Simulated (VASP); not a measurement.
# InGaO (P-6m2) in VASP: further runs, part 2 of 2

VASP 6.6.1. Earlier steps stand in the parts before.

### Step 3. Relaxation of cell and atoms, PBE

This run uses another cell than the first one, of 18.05 Å³/atom.

File INCAR:

```
SYSTEM = InGaO
ALGO = Normal
EDIFF = 1E-7
EDIFFG = -0.08
ENCUT = 600
GGA = PE
GGA_COMPAT = .False.
IBRION = 2
ISIF = 3
ISMEAR = 0
LASPH = .True.
LCHARG = .False.
LREAL = .False.
LWAVE = .False.
NELM = 120
NELMIN = 4
NSW = 36
PREC = Accurate
SIGMA = 0.15
```

File KPOINTS:

```
k-points
0
Gamma
  4 4 4
  0 0 0
```

File POSCAR:

```
InGaO
1.0
    3.9453159200      0.0000000000      0.0000000000
   -1.9726579600      3.4167438100      0.0000000000
    0.0000000000      0.0000000000      4.0161978700
In Ga O
1 1 1
Direct
    0.6666666700      0.3333333300      0.0000000000
    0.3333333300      0.6666666700      0.5000000000
    0.0000000000      0.0000000000      0.5000000000
```

Potentials or basis: VASP PAW PBE potentials, release 64 (In_d, Ga_d, O).

Command:

```bash
> cat potpaw_PBE.64/In_d/POTCAR potpaw_PBE.64/Ga_d/POTCAR potpaw_PBE.64/O/POTCAR > POTCAR
> mpirun -np 1 vasp_std > vasp.out
```

Wall time 2.3 min (1 thread of Intel Xeon 8481C, shared host); peak memory 0.2 GiB.

The run converged. Its results:

```
Free energy                           : -11.8982 eV
Relaxed volume                        : 18.91 Å³/atom
Relaxed cell                          : a = 3.515 Å, b = 3.515 Å, c = 5.302 Å, α = 90.00°, β = 90.00°, γ = 120.00°
Space group after relaxing (to 0.1 Å) : P-6m2 (No. 187)
Energy gained by relaxing             : 145.1 meV/atom
Ionic steps                           : 10
Pressure after relaxing               : 0.3 GPa
Band gap on the k mesh                : zero (bands 16 and 17 overlap by 0.10 eV)
```

Stress tensor (GPa, compression positive):
```
 0.51  0.00  0.00
 0.00  0.51  0.00
 0.00  0.00 -0.12
```

The path:
```csv
step,energy change (eV),largest force (eV/Å),pressure (GPa),volume (Å³)
1,0.0000,0.0000,-1.14,54.14
2,-0.0491,0.0000,0.26,53.12
3,-0.1159,0.0000,5.63,49.89
4,-0.1401,0.0000,5.65,50.05
5,-0.2122,0.0000,5.62,50.46
6,-0.3142,0.0000,5.92,51.09
7,-0.2266,0.0000,8.18,51.56
8,-0.3350,0.0000,6.76,51.41
9,-0.4119,0.0000,3.12,54.09
10,-0.4353,0.0000,0.30,56.72
```

Final structure:
```
CELL_PARAMETERS angstrom
3.51460 0.00000 0.00000
-1.75730 3.04373 0.00000
0.00000 0.00000 5.30184
ATOMIC_POSITIONS crystal
In 0.66667 0.33333 0.00000
Ga 0.33333 0.66667 0.50000
O 0.00000 0.00000 0.50000
```

Levels at points of the mesh, in eV from the Fermi level:
| k point | band 13 | band 14 | band 15 | band 16 | band 17 | band 18 | band 19 | band 20 |
| --- | --- | --- | --- | --- | --- | --- | --- | --- |
| (0.00, 0.00, 0.00) | -5.59 | -4.47 | -4.47 | -1.78 | 0.64 | 5.75 | 5.75 | 9.27 |
| (0.50, 0.00, 0.00) | -5.42 | -3.99 | -3.26 | -1.98 | 0.52 | 1.61 | 4.24 | 4.85 |
| (0.00, 0.00, 0.50) | -4.47 | -4.47 | -4.44 | -3.12 | 3.81 | 5.18 | 6.48 | 6.48 |
| (0.50, 0.00, 0.50) | -5.38 | -4.62 | -3.73 | -1.03 | -0.16 | 1.71 | 4.76 | 5.10 |

Caveat: the k points lie up to 0.52 Å⁻¹ apart in the final cell; a cell axis changed by over 15 % at a fixed basis, so the end point is rough; spin-orbit coupling is left out, which moves the levels of the heavy elements.

### Step 4. Relaxation of cell and atoms, PBE

This run uses another cell than the first one, of 21.69 Å³/atom.

File INCAR:

```
SYSTEM = InGaO
PREC = Accurate
ENCUT = 600
EDIFF = 1E-7
ISMEAR = 0
SIGMA = 0.15
LREAL = .False.
LASPH = .True.
NELM = 120
ALGO = Normal
ISIF = 3
LWAVE = .False.
LCHARG = .False.
GGA = PE
IBRION = 2
NSW = 36
EDIFFG = -0.08
GGA_COMPAT = .False.
NELMIN = 4
```

File KPOINTS:

```
Automatic mesh
0
Gamma
  4 4 3
  0 0 0
```

File POSCAR:

```
InGaO
1.0
    4.0849229300      0.0000000000      0.0000000000
   -2.0424614600      3.5376470300      0.0000000000
    0.0000000000      0.0000000000      4.5032346100
In Ga O
1 1 1
Direct
    0.3333333300      0.6666666700      0.5000000000
    0.0000000000      0.0000000000      0.5000000000
    0.6666666700      0.3333333300      0.0000000000
```

Command:

```bash
> cat potpaw_PBE.64/In_d/POTCAR potpaw_PBE.64/Ga_d/POTCAR potpaw_PBE.64/O/POTCAR > POTCAR
> mpirun -np 1 vasp_std > vasp.out
```

Run time: 3.2 min. Hardware: 1 thread of Intel Xeon 8481C, shared host; peak memory 0.23 GiB.

It converged, with:

```
Free energy                           : -9.6668 eV
Relaxed volume                        : 18.83 Å³/atom
Relaxed cell                          : a = 4.478 Å, b = 4.478 Å, c = 3.253 Å, α = 90.00°, β = 90.00°, γ = 120.00°
Space group after relaxing (to 0.1 Å) : P-6m2 (No. 187)
Energy gained by relaxing             : 574.4 meV/atom
Ionic steps                           : 9
Pressure after relaxing               : -0.2 GPa
Band gap on the k mesh                : 0.10 eV
```

Stress tensor (GPa, compression positive):
```
-0.55  0.00  0.00
 0.00 -0.55  0.00
 0.00  0.00  0.43
```

The path:
```tsv
step	energy change (eV)	largest force (eV/Å)	pressure (GPa)	volume (Å³)
1	0.0000	0.0000	7.50	65.08
2	-1.1812	0.0000	-5.87	73.80
3	-1.1789	0.0000	-5.67	73.58
4	-1.5223	0.0000	-4.53	66.06
5	-1.6964	0.0000	-2.45	60.01
6	-1.4812	0.0000	8.57	48.47
7	-1.7226	0.0000	-0.89	57.38
8	-1.7235	0.0000	-0.47	56.80
9	-1.7233	0.0000	-0.22	56.48
```

Final structure:
```xyz
3
Lattice="4.4778 0.0000 0.0000 -2.2389 3.8779 0.0000 0.0000 0.0000 3.2527" Properties=species:S:1:pos:R:3 pbc="T T T"
In    0.0000    2.5853    1.6264
Ga    0.0000    0.0000    1.6264
O     2.2389    1.2926    0.0000
```

Levels at points of the mesh, in eV from the valence-band top:
```
           k point  band 14  band 15  band 16  band 17  band 18  band 19
(0.00, 0.00, 0.00)    -2.20    -1.06     0.00     0.10     0.10     5.35
(0.50, 0.00, 0.00)    -3.36    -0.87    -0.58     1.25     2.91     6.07
```

Caveat: the k points lie up to 0.64 Å⁻¹ apart in the final cell; the smearing spreads over this small gap; a cell axis changed by over 15 % at a fixed basis, so the end point is rough; spin-orbit coupling is left out, which moves the levels of the heavy elements.

### Step 5. Single point, PBE

This run uses another cell than the first one, of 19.73 Å³/atom.

File INCAR:

```
ALGO = Normal
EDIFF = 1E-6
ENCUT = 600
GGA = PE
GGA_COMPAT = F
ISIF = 2
ISMEAR = 0
LASPH = T
LCHARG = F
LREAL = F
LWAVE = F
NBANDS = 23
NELM = 120
PREC = Accurate
SIGMA = 0.15
```

File KPOINTS:

```
k-points
0
Gamma
  4 4 4
```

File POSCAR:

```
InGaO
1.0
    3.4884221642      0.0000000000      0.0000000000
   -1.7442110821      3.0210622134      0.0000000000
    0.0000000000      0.0000000000      5.6166188226
In Ga O
1 1 1
Direct
    0.6666666667      0.3333333333      0.0000000000
    0.3333333333      0.6666666667      0.5000000000
    0.0000000000      0.0000000000      0.5000000000
```

Command:

```bash
> cat potpaw_PBE.64/In_d/POTCAR potpaw_PBE.64/Ga_d/POTCAR potpaw_PBE.64/O/POTCAR > POTCAR
> mpirun -np 1 vasp_std > vasp.out
```

Wall time 20 s (1 thread of Intel Xeon 8481C, shared host); peak memory 0.19 GiB.

It converged, with:

| Quantity | Value |
| --- | --- |
| Free energy | -11.9633 eV |
| Pressure | 0.5 GPa |
| Band gap on the k mesh | 0.01 eV (least direct gap 0.56 eV) |

Levels at points of the mesh, in eV from the valence-band top:
```
           k point  band 13  band 14  band 15  band 16  band 17  band 18  band 19  band 20
(0.00, 0.00, 0.00)    -5.61    -4.48    -4.48    -2.11     0.35     6.18     6.18     8.99
(0.50, 0.00, 0.00)    -5.44    -4.03    -3.23    -1.96     0.51     1.42     4.04     4.83
(0.00, 0.00, 0.50)    -4.48    -4.48    -4.30    -3.53     2.92     4.61     6.71     6.71
(0.50, 0.00, 0.50)    -5.42    -4.49    -3.58    -1.21     0.01     1.71     4.52     4.98
```

Caveat: the k points lie up to 0.52 Å⁻¹ apart; spin-orbit coupling is left out, which moves the levels of the heavy elements. A k mesh can miss the band edges.

### Step 6. Summary

```csv
task,cell,k mesh,gap on the mesh (eV),pressure (GPa),relaxed volume (Å³/atom)
relaxation of cell and atoms,"relaxed from a = 4.132, b = 4.132, c = 3.588 Å, angles 90.0, 90.0, 120.0°, 3 atoms, atomic positions A",4 × 4 × 4,none,0.0,18.25
relaxation of cell and atoms,"relaxed from a = 3.945, b = 3.945, c = 4.016 Å, angles 90.0, 90.0, 120.0°, 3 atoms, atomic positions A",4 × 4 × 4,none,0.3,18.91
relaxation of cell and atoms,"relaxed from a = 4.085, b = 4.085, c = 4.503 Å, angles 90.0, 90.0, 120.0°, 3 atoms, atomic positions B",4 × 4 × 3,0.10,-0.2,18.83
single point,"a = 3.488, b = 3.488, c = 5.617 Å, angles 90.0, 90.0, 120.0°, 3 atoms, atomic positions A",4 × 4 × 4,0.01,0.5,-
```

Alike in all rows: level PBE; potentials or basis VASP PAW PBE potentials, release 64 (In_d, Ga_d, O); no spin polarisation; cutoff (eV) 600; smearing gaussian 0.15 eV.

Caveats: all runs use coarse meshes; spin-orbit coupling is left out, which moves the levels of the heavy elements; a cell axis changed by over 15 % at a fixed basis, so the end point is rough (at least some runs); the smearing spreads over this small gap (at least some runs).

Total energies depend on the potentials used, so only differences within one code and one set of settings carry meaning.
